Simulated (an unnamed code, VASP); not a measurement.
## One calculation of FeRu, two programs

```
CELL_PARAMETERS angstrom
2.80840 0.00000 0.00000
-1.40420 2.43214 0.00000
0.00000 0.00000 4.32526
ATOMIC_POSITIONS crystal
Fe 0.00000 0.00000 0.50000
Ru 0.66667 0.33333 0.00000
```

Change from the starting cell: volume scaled by 1.2, PAW files.

Alike in both runs: task single point; functional LDA; k mesh 12 × 12 × 7; occupations fermi-dirac, width 0.05 eV; collinear spin.

|  | VASP | unnamed code |
| --- | --- | --- |
| version | VASP 6.6.1 | unnamed code |
| potentials or method | VASP PAW LDA potentials, release 64 (Fe_sv, Ru_sv) | PAW with the unnamed code's default frozen-core files, scalar-relativistic |
| plane-wave cutoff (eV) | 690 | 420 |
| valence electrons in the cell | 32 | 32 |

VASP gave:

| Property | Result |
| --- | --- |
| pressure (GPa) | -40.3 |
| traceless stress, the component that is largest in VASP (GPa) | 1.38 |
| net moment per atom (μB) | 0.91 |
| size of the moment on the site where the two differ most (μB) | 1.98 |

Q: What did the unnamed code give for the same quantities?

A: Pressure (GPa): -38.8; traceless stress, the component that is largest in VASP (GPa): 1.77; net moment per atom (μB): 0.99; size of the moment on the site where the two differ most (μB): 2.24.

LDA's correlation is that of Perdew and Zunger in VASP and of Perdew and Wang (1992) in the unnamed code. Site moments also hang on the region over which each program counts them. Both programs put the cell under strong tension, so it lies far from rest at this level. The unnamed code's warnings: seeded moment not kept.

Noted on VASP's run: the cell as given lies far from equilibrium.

Run times:

- unnamed code: 15 s of wall time on 1 thread of an Arm Neoverse V2, started by `dft run input.yaml --threads 1 --pin off --max-ram 3072MiB --backend cpu --events-out ev --progress --plain --runs-dir out`.

Each time is that of a single run on a shared host, so it is rough. A run may also have computed things that aren't shown. The unnamed code was a development build. These times show the scale of the cost.
